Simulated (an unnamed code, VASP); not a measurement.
# One calculation of H, two programs

```
CELL_PARAMETERS angstrom
14.00000 0.00000 0.00000
0.00000 14.40000 0.00000
0.00000 0.00000 14.80000
ATOMIC_POSITIONS crystal
H 0.50000 0.50000 0.50000
```

Alike in both runs: task single point; functional LDA; k mesh 1 × 1 × 1; occupations fermi-dirac, width 0.01 eV; collinear spin.

|  | VASP | unnamed code |
| --- | --- | --- |
| version | VASP 6.6.1 | unnamed code |
| potentials or method | VASP PAW LDA potentials, release 64 (H), cutoff 520 eV | plane waves (420 eV) with PAW, scalar-relativistic |
| valence electrons in the cell | 1 | 1 |

|  | VASP | unnamed code | unnamed code less VASP |
| --- | --- | --- | --- |
| gap on the k mesh at the Fermi level (eV) | 4.93 | 4.71 | -0.214 |
| net moment per atom (μB) | 1.00 | 1.00 | 0.000 |
| size of the moment on the site where the two differ most (μB) | 0.36 | 1.00 | +0.638 |

LDA's correlation is that of Perdew and Zunger in VASP and of Perdew and Wang (1992) in the unnamed code. Site moments also hang on the region over which each program counts them. The unnamed code's warnings: stability check not made.
